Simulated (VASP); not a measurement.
# Mo18S35F (a cell with a defect) in VASP: electric field gradients with PBE

Aim: the electric field gradients of Mo18S35F (a cell with a defect) with PBE.

All numbers are computed with VASP 6.6.1; they aren't measurements. Logs are shortened: lines on timing, memory, paths and dates and some standing lists are left out, and cuts for length are marked.

## Step 1: The cell of the first run

The cell holds a defect, 54 atoms: a = 9.507 Å, b = 9.507 Å, c = 12.324 Å, α = 90.00°, β = 90.00°, γ = 120.00°.

## Step 2: Electric field gradients, PBE

Contents of INCAR:

```
SYSTEM = Mo18S35F
ALGO = Normal
EDIFF = 1E-8
ENCUT = 520
GGA = PE
ISIF = 2
ISMEAR = -1
LASPH = .True.
LCHARG = .False.
LEFG = .True.
LREAL = Auto
LUSENCCL = .False.
LWAVE = .False.
NBANDS = 268
NELECT = 468.0
NELM = 100
PREC = Accurate
SIGMA = 0.01
```

Contents of KPOINTS:

```
k-points
0
Gamma
  3 3 2
  0 0 0
```

Contents of POSCAR:

```
Mo18S35F
1.0
    9.5070000000      0.0000000000      0.0000000000
   -4.7535000000      8.2333035138      0.0000000000
    0.0000000000      0.0000000000     12.3240000000
Mo F S
18 1 35
Direct
    0.1111111111      0.2222222222      0.2500000000
    0.1111111111      0.5555555556      0.2500000000
    0.1111111111      0.8888888889      0.2500000000
    0.4444444444      0.2222222222      0.2500000000
    0.4444444444      0.5555555556      0.2500000000
    0.4444444444      0.8888888889      0.2500000000
    0.7777777778      0.2222222222      0.2500000000
    0.7777777778      0.5555555556      0.2500000000
    0.7777777778      0.8888888889      0.2500000000
    0.2222222222      0.1111111111      0.7500000000
    0.2222222222      0.4444444444      0.7500000000
    0.2222222222      0.7777777778      0.7500000000
    0.5555555556      0.1111111111      0.7500000000
    0.5555555556      0.4444444444      0.7500000000
    0.5555555556      0.7777777778      0.7500000000
    0.8888888889      0.1111111111      0.7500000000
    0.8888888889      0.4444444444      0.7500000000
    0.8888888889      0.7777777778      0.7500000000
    0.1111111111      0.2222222222      0.6230000000
    0.1111111111      0.5555555556      0.6230000000
    0.1111111111      0.8888888889      0.6230000000
    0.4444444444      0.2222222222      0.6230000000
    0.4444444444      0.5555555556      0.6230000000
    0.4444444444      0.8888888889      0.6230000000
    0.7777777778      0.2222222222      0.6230000000
    0.7777777778      0.5555555556      0.6230000000
    0.7777777778      0.8888888889      0.6230000000
    0.2222222222      0.1111111111      0.1230000000
    0.2222222222      0.4444444444      0.1230000000
    0.2222222222      0.7777777778      0.1230000000
    0.5555555556      0.1111111111      0.1230000000
    0.5555555556      0.4444444444      0.1230000000
    0.5555555556      0.7777777778      0.1230000000
    0.8888888889      0.1111111111      0.1230000000
    0.8888888889      0.4444444444      0.1230000000
    0.8888888889      0.7777777778      0.1230000000
    0.1111111111      0.2222222222      0.8770000000
    0.1111111111      0.5555555556      0.8770000000
    0.1111111111      0.8888888889      0.8770000000
    0.4444444444      0.2222222222      0.8770000000
    0.4444444444      0.5555555556      0.8770000000
    0.4444444444      0.8888888889      0.8770000000
    0.7777777778      0.2222222222      0.8770000000
    0.7777777778      0.5555555556      0.8770000000
    0.7777777778      0.8888888889      0.8770000000
    0.2222222222      0.1111111111      0.3770000000
    0.2222222222      0.4444444444      0.3770000000
    0.2222222222      0.7777777778      0.3770000000
    0.5555555556      0.1111111111      0.3770000000
    0.5555555556      0.4444444444      0.3770000000
    0.5555555556      0.7777777778      0.3770000000
    0.8888888889      0.1111111111      0.3770000000
    0.8888888889      0.4444444444      0.3770000000
    0.8888888889      0.7777777778      0.3770000000
```

Potentials or basis: VASP PAW PBE potentials, release 64 (Mo_sv, F, S).

The run is started by

```
$ cat potpaw_PBE.64/Mo_sv/POTCAR potpaw_PBE.64/F/POTCAR potpaw_PBE.64/S/POTCAR > POTCAR
$ mpirun -np 1 vasp_std > vasp.out
```

OUTCAR:

```text
SYSTEM = Mo18S35F
   EDIFF = 1E-8
   ENCUT = 520
   GGA = PE
   ISIF = 2
   ISMEAR = -1
   LASPH = .True.
   LREAL = Auto
   NELECT = 468.0
   NELM = 100
   PREC = Accurate

 ion  position               nearest neighbor table
   1  0.111  0.222  0.250-  28 2.41  34 2.41  46 2.41  52 2.41  47 2.41  29 2.41   4 3.17   7 3.17
                             3 3.17   9 3.17   5 3.17   2 3.17
   2  0.111  0.556  0.250-  35 2.41  53 2.41  48 2.41  30 2.41  29 2.41  47 2.41   5 3.17   8 3.17
                             6 3.17   3 3.17   7 3.17   1 3.17
   3  0.111  0.889  0.250-  30 2.41  36 2.41  48 2.41  54 2.41  28 2.41  46 2.41   6 3.17   9 3.17
                             2 3.17   4 3.17   8 3.17   1 3.17
   4  0.444  0.222  0.250-  28 2.41  46 2.41  32 2.41  50 2.41  49 2.41  31 2.41   1 3.17   3 3.17
                             6 3.17   7 3.17   5 3.17   8 3.17
   5  0.444  0.556  0.250-  29 2.41  47 2.41  33 2.41  51 2.41  50 2.41  32 2.41   2 3.17   6 3.17
                             1 3.17   9 3.17   8 3.17   4 3.17
   6  0.444  0.889  0.250-  30 2.41  48 2.41  31 2.41  49 2.41  33 2.41  51 2.41   3 3.17   2 3.17
                             5 3.17   4 3.17   7 3.17   9 3.17
   7  0.778  0.222  0.250-  31 2.41  49 2.41  34 2.41  52 2.41  35 2.41  53 2.41   1 3.17   9 3.17
                             6 3.17   2 3.17   4 3.17   8 3.17
   8  0.778  0.556  0.250-  32 2.41  50 2.41  36 2.41  54 2.41  53 2.41  35 2.41   2 3.17   9 3.17
                             3 3.17   5 3.17   7 3.17   4 3.17
   9  0.778  0.889  0.250-  33 2.41  51 2.41  36 2.41  54 2.41  52 2.41  34 2.41   3 3.17   8 3.17
[... 53 lines left out ...]
  53  0.889  0.444  0.377-   2 2.41   7 2.41   8 2.41
  54  0.889  0.778  0.377-   3 2.41   9 2.41   8 2.41

  LATTYP: Found a hexagonal cell.
 ALAT       =     9.5070000000
 C/A-ratio  =     1.2963079836

  Lattice vectors:

 A1 = (   9.5070000000,   0.0000000000,   0.0000000000)
 A2 = (  -4.7535000000,   8.2333035138,   0.0000000000)
 A3 = (   0.0000000000,   0.0000000000,  12.3240000000)

Analysis of symmetry for initial positions (statically):
=====================================================================
 Subroutine PRICEL returns:
 Original cell was already a primitive cell.

 Routine SETGRP: Setting up the symmetry group for a
 hexagonal supercell.

 Subroutine GETGRP returns: Found  6 space group operations
 (whereof  2 operations were pure point group operations)
 out of a pool of 24 trial point group operations.

The static configuration has the point symmetry C_1h.
 The point group associated with its full space group is C_3v.

Analysis of symmetry for dynamics (positions and initial velocities):
=====================================================================
 Subroutine PRICEL returns:
 Original cell was already a primitive cell.

 Routine SETGRP: Setting up the symmetry group for a
 hexagonal supercell.

 Subroutine GETGRP returns: Found  6 space group operations
 (whereof  2 operations were pure point group operations)
 out of a pool of 24 trial point group operations.

The dynamic configuration has the point symmetry C_1h.
 The point group associated with its full space group is C_3v.

 Subroutine INISYM returns: Found  6 space group operations
 (whereof  2 operations are pure point group operations),
 and found     1 'primitive' translations

----------------------------------------------------------------------------------------

                                     Primitive cell

  volume of cell :     964.6490

  direct lattice vectors                    reciprocal lattice vectors
     9.507000000  0.000000000  0.000000000     0.105185653  0.060728965 -0.000000000
    -4.753500000  8.233303514  0.000000000     0.000000000  0.121457930  0.000000000
     0.000000000  0.000000000 12.324000000     0.000000000 -0.000000000  0.081142486

  length of vectors
     9.507000000  9.507000000 12.324000000     0.121457930  0.121457930  0.081142486

  position of ions in fractional coordinates (direct lattice)
     0.111111111  0.222222222  0.250000000
     0.111111111  0.555555556  0.250000000
     0.111111111  0.888888889  0.250000000
     0.444444444  0.222222222  0.250000000
     0.444444444  0.555555556  0.250000000
     0.444444444  0.888888889  0.250000000
[... 46 lines left out ...]
     0.888888889  0.444444444  0.377000000
     0.888888889  0.777777778  0.377000000

[... 128 lines left out ...]
     AMIX     =   0.40;   BMIX     =  1.00
     AMIX_MAG =   1.60;   BMIX_MAG =  1.00
  volume/ion in A,a.u.               =      17.86       120.55
  Fermi-wavevector in a.u.,A,eV,Ry     =   1.286373  2.430893 22.514325  1.654756
  Thomas-Fermi vector in A             =   2.418452
   LORBIT       =      0    0 simple, 1 ext, 2 COOP (PROOUT), +10 PAW based schemes
   GGA     = PE    functional components
   LHFCALC =     F    Hartree Fock is set to
   AEXX    =    0.0000 exact exchange contribution
   IVDW    =     0    specifies the selected vdW correction
   LEPSILON=     F    determine dielectric tensor
   LRPA    =     F    only Hartree local field effects (RPA)
 non-spin polarized calculation
  energy-cutoff  :      520.00
  volume of cell :      964.65
 maximum number of plane-waves:     26110
 NGX is ok and might be reduce to    72
   NGX = 35   NGY = 35   NGZ = 45

 number of electron     467.9999968 magnetization

 Free energy of the ion-electron system (eV)
  ---------------------------------------------------
  ext. energy  EPLUGINS =         0.00000000
  ---------------------------------------------------
  free energy    TOTEN  =      -398.21555032 eV

  energy without entropy =     -398.21555023  energy(sigma->0) =     -398.21555027

 E-fermi :   7.4682     XC(G=0): -10.7550

 val. band max:        7.3397294478   @ k =   0.0000   0.0000   0.0000
 cond. band min:       7.6047094156   @ k =   0.3333   0.3333   0.0000
 fundamental gap:      0.2649799678
 Fermi energy:         7.4682356419

 k-point     1 :       0.0000    0.0000    0.0000
  band No.  band energies     occupation
      1     -54.6519      2.00000
      2     -54.6371      2.00000
      3     -54.6371      2.00000
      4     -54.4152      2.00000
      5     -54.3976      2.00000
      6     -54.3976      2.00000
[... 1483 lines left out ...]
    245       8.7605      0.00000
    246       8.8385      0.00000
 [bands above 246 left out]

------------------------ aborting loop because EDIFF is reached ----------------------------------------

  FORCE on cell =-STRESS in cart. coord.  units (eV):
  Direction    XX          YY          ZZ          XY          YZ          ZX
  --------------------------------------------------------------------------------------
  -------------------------------------------------------------------------------------
  Total       -6.7598236     -6.7598236     -6.2572844     -0.0000000      0.0000000      0.0000000
  in kB      -11.2273339    -11.2273339    -10.3926708     -0.0000000      0.0000000      0.0000000
  external PRESSURE =     -10.9491128 kB  Pullay stress =       0.0000000 kB

 VOLUME and BASIS-vectors are now :
 -----------------------------------------------------------------------------
  energy-cutoff  :      520.00
  volume of cell :      964.65
      direct lattice vectors                 reciprocal lattice vectors
     9.507000000  0.000000000  0.000000000     0.105185653  0.060728965 -0.000000000
    -4.753500000  8.233303514  0.000000000     0.000000000  0.121457930  0.000000000
     0.000000000  0.000000000 12.324000000     0.000000000 -0.000000000  0.081142486

 POSITION                                       TOTAL-FORCE (eV/Angst)
 -----------------------------------------------------------------------------------
      0.00000      1.82962      3.08100         0.000000     -0.000000      0.009174
     -1.58450      4.57406      3.08100         0.011613     -0.003835      0.005477
     -3.16900      7.31849      3.08100         0.002485      0.011975      0.005477
      3.16900      1.82962      3.08100        -0.009128     -0.008140      0.005477
      1.58450      4.57406      3.08100        -0.011613     -0.003835      0.005477
     -0.00000      7.31849      3.08100         0.000000     -0.000000      0.015522
[... 46 lines left out ...]
      6.33800      3.65925      4.64615         0.010650     -0.006149     -0.082117
      4.75350      6.40368      4.64615         0.000000      0.012298     -0.082117
 -----------------------------------------------------------------------------------
    total drift:                               -0.000000     -0.000009      0.008010

  FREE ENERGIE OF THE ION-ELECTRON SYSTEM (eV)
  ---------------------------------------------------
  free  energy   TOTEN  =      -398.2155503161 eV

  energy  without entropy=     -398.2155502319  energy(sigma->0) =     -398.21555027

 Electric field gradients (V/A^2)
---------------------------------------------------------------------
 ion       V_xx      V_yy      V_zz      V_xy      V_xz      V_yz
---------------------------------------------------------------------
   1      38.966    38.965   -77.931    -0.001     0.000    -0.000
   2      38.773    38.791   -77.564     0.126    -0.637     0.681
   3      38.897    38.667   -77.564     0.054     0.271    -0.892
   4      38.677    38.886   -77.564    -0.072     0.908     0.211
   5      38.773    38.791   -77.564    -0.128     0.637     0.681
   6      38.484    38.483   -76.966    -0.001     0.000    -0.000
[... 46 lines left out ...]
  53      24.910    24.736   -49.646    -0.151     0.150    -0.087
  54      24.648    24.998   -49.646     0.000    -0.000     0.173
---------------------------------------------------------------------

 Electric field gradients after diagonalization (V/A^2)
 (convention: |V_zz| > |V_xx| > |V_yy|)
----------------------------------------------------------------------
 ion       V_xx      V_yy      V_zz     asymmetry (V_yy - V_xx)/ V_zz
----------------------------------------------------------------------
   1      38.967    38.965   -77.931       0.000
   2      38.908    38.663   -77.571       0.003
   3      38.909    38.662   -77.571       0.003
   4      38.909    38.662   -77.571       0.003
   5      38.910    38.661   -77.571       0.003
   6      38.484    38.482   -76.966       0.000
[... 46 lines left out ...]
  53      24.998    24.649   -49.647       0.007
  54      24.998    24.648   -49.647       0.007
----------------------------------------------------------------------

           NMR quadrupolar parameters

 Cq : quadrupolar parameter    Cq=e*Q*V_zz/h
 eta: asymmetry parameters     (V_yy - V_xx)/ V_zz
 Q  : nuclear electric quadrupole moment in mb (millibarn)
----------------------------------------------------------------------
 ion       Cq(MHz)       eta       Q (mb)
----------------------------------------------------------------------
   1      -0.188       0.000       1.000
   2      -0.188       0.003       1.000
   3      -0.188       0.003       1.000
   4      -0.188       0.003       1.000
   5      -0.188       0.003       1.000
   6      -0.186       0.000       1.000
[... 46 lines left out ...]
  53      -0.120       0.007       1.000
  54      -0.120       0.007       1.000
----------------------------------------------------------------------
```

Run time: 7.3 min. Hardware: 1 × NVIDIA H100 80GB with 1 thread of AMD EPYC 7R13 (Zen 3), shared host; peak memory 2.3 GiB.

Results:

```
Free energy                             : -398.2156 eV
Largest force                           : 2.067 eV/Å
Largest electric field gradient by atom : Mo -77.9, -77.6, -77.0, -76.8, +125.6, -78.1, -84.9 (each value once); F +16.7; S -45.1, -52.3, -54.1, -50.4, -50.7, -50.0, -44.7, -59.0, -51.7, -53.0, -52.5, -49.8, -49.6 (each value once) V/Å²
```

Forces in eV/Å, atoms in the order of the input:
```
Mo   0.000  0.000  0.009
Mo   0.012 -0.004  0.005
Mo   0.002  0.012  0.005
Mo  -0.009 -0.008  0.005
Mo  -0.012 -0.004  0.005
Mo   0.000  0.000  0.016
Mo   0.009 -0.008  0.005
Mo   0.000  0.000  0.007
Mo  -0.002  0.012  0.005
Mo  -0.234  0.135 -0.454
Mo   0.000 -0.271 -0.454
Mo  -0.029 -0.017 -0.254
Mo   0.000  0.034 -0.254
Mo  -0.231 -0.133 -0.044
Mo   0.029 -0.017 -0.254
Mo   0.234  0.135 -0.454
Mo   0.231 -0.133 -0.044
Mo   0.000  0.266 -0.044
F    0.000  0.000  2.067
S    0.137 -0.109  0.162
S   -0.027  0.173  0.162
S   -0.163 -0.064  0.162
S   -0.137 -0.109  0.162
S    0.000  0.000  0.069
S    0.163 -0.064  0.162
S    0.000  0.000 -0.041
S    0.027  0.173  0.162
S   -0.001  0.000  0.084
S    0.000 -0.001  0.084
S    0.002  0.001  0.091
S    0.000 -0.003  0.091
S   -0.001 -0.001  0.088
S   -0.002  0.001  0.091
S    0.001  0.000  0.084
S    0.001 -0.001  0.088
S    0.000  0.001  0.088
S    0.000  0.000 -0.648
S    0.263 -0.017 -0.057
S    0.117  0.237 -0.057
S   -0.147 -0.219 -0.057
S   -0.263 -0.017 -0.057
S    0.000  0.000  0.060
S    0.147 -0.219 -0.057
S    0.000  0.000 -0.008
S   -0.117  0.237 -0.057
S   -0.023  0.013 -0.076
S    0.000 -0.026 -0.076
S   -0.001 -0.001 -0.085
S    0.000  0.001 -0.085
S   -0.011 -0.006 -0.082
S    0.001 -0.001 -0.085
S    0.023  0.013 -0.076
S    0.011 -0.006 -0.082
S    0.000  0.012 -0.082
```

Electric field gradients, principal values (V/Å²):
```
 atom   least    middle  greatest (by size)
 1 Mo  38.965    38.967             -77.931
 2 Mo  38.663    38.908             -77.571
 3 Mo  38.662    38.909             -77.571
 4 Mo  38.662    38.909             -77.571
 5 Mo  38.661    38.910             -77.571
 6 Mo  38.482    38.484             -76.966
 7 Mo  38.663    38.908             -77.571
 8 Mo  38.414    38.416             -76.830
 9 Mo  38.661    38.910             -77.571
10 Mo  -6.919  -118.680             125.599
11 Mo  -6.917  -118.681             125.598
12 Mo  32.862    45.223             -78.085
13 Mo  32.862    45.223             -78.085
14 Mo  42.335    42.544             -84.878
15 Mo  32.863    45.221             -78.085
16 Mo  -6.917  -118.681             125.598
17 Mo  42.333    42.545             -84.878
18 Mo  42.335    42.544             -84.878
 19 F  -8.320    -8.333              16.653
 20 S  16.231    28.861             -45.091
 21 S  16.231    28.861             -45.091
 22 S  16.231    28.861             -45.091
 23 S  16.230    28.860             -45.090
 24 S  26.149    26.150             -52.299
 25 S  16.231    28.861             -45.091
 26 S  27.046    27.047             -54.093
 27 S  16.230    28.860             -45.090
 28 S  25.101    25.330             -50.431
 29 S  25.102    25.329             -50.431
 30 S  25.267    25.394             -50.661
 31 S  25.267    25.394             -50.661
 32 S  24.813    25.212             -50.025
 33 S  25.266    25.394             -50.661
 34 S  25.102    25.329             -50.431
 35 S  24.813    25.211             -50.025
 36 S  24.813    25.212             -50.025
 37 S  22.365    22.366             -44.730
 38 S  16.899    42.068             -58.967
 39 S  16.898    42.068             -58.967
 40 S  16.898    42.068             -58.967
 41 S  16.899    42.068             -58.967
 42 S  25.862    25.863             -51.725
 43 S  16.899    42.068             -58.967
 44 S  26.481    26.482             -52.963
 45 S  16.899    42.068             -58.967
 46 S  25.842    26.619             -52.460
 47 S  25.843    26.618             -52.460
 48 S  24.843    24.924             -49.767
 49 S  24.843    24.924             -49.767
 50 S  24.648    24.998             -49.647
 51 S  24.844    24.923             -49.767
 52 S  25.843    26.618             -52.460
 53 S  24.649    24.998             -49.647
 54 S  24.648    24.998             -49.647
```

Caveat: the cell carries a net charge on a neutralising background, which shifts energy and pressure; the cell is charged against a uniform background, so pressure and absolute levels hang on convention; without QUAD_EFG the Cq values of the log hold for a quadrupole moment of 1 mb, not for the nuclei.
